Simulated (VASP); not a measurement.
A run of VASP 6.6.1 is set up as follows.

File INCAR:

```
ALGO = Normal
DIPOL = 0.5 0.5 0.500
EDIFF = 1E-7
ENCUT = 520
GGA = PE
IDIPOL = 3
ISIF = 2
ISMEAR = 1
ISPIN = 2
KPAR = 4
LASPH = True
LCHARG = True
LDIPOL = True
LMAXMIX = 4
LORBIT = 11
LREAL = False
LVACPOTAV = True
LVHAR = True
LWAVE = False
MAGMOM = 2 2 2 2 2 2
NBANDS = 40
NELM = 150
PREC = Accurate
SIGMA = 0.1
```

File KPOINTS:

```
k-points
0
Gamma
  12 12 1
```

POSCAR

```
Co
1.0
    2.4873648738      0.0000000000      0.0000000000
   -1.2436824369      2.1541211692      0.0000000000
    0.0000000000      0.0000000000     25.2383599541
Co
6
Direct
    0.3313670000      0.6497470000      0.2966830000
    0.6702970000      0.3205170000      0.3814580000
    0.3331570000      0.6758580000      0.4583120000
    0.6800340000      0.3522140000      0.5421650000
    0.3338420000      0.6569830000      0.6196690000
    0.6755110000      0.3283840000      0.7016180000
```

Potentials or basis: VASP PAW PBE potentials, release 64 (Co).

Launch:

```bash
$ cat potpaw_PBE.64/Co/POTCAR > POTCAR
$ mpirun -np 4 vasp_std > vasp.out
```

**Question.** What does it give for the band gap on the k mesh?

**Answer.** Zero (filled and empty bands overlap).

**Question.** What does it give for the net moment?

**Answer.** 9.96 μB per cell.

**Question.** Predict the largest force.

**Answer.** 1.050 eV/Å.

**Question.** Predict the site moments.

**Answer.** Co +1.77, +1.67, +1.64, +1.66, +1.74 (each value once) μB.

Forces on the atoms (eV/Å):
```
Co  -0.004  0.016  0.701
Co  -0.034  0.058 -1.047
Co   0.053 -0.056  0.806
Co   0.000 -0.085 -0.743
Co  -0.002  0.061  0.795
Co  -0.013  0.006 -0.512
```

Cost: the PBE single point behind this (6 atoms in its input) took 12 min on 4 MPI ranks of AMD EPYC 7R13 (Zen 3). The host was shared, so the time is rough.
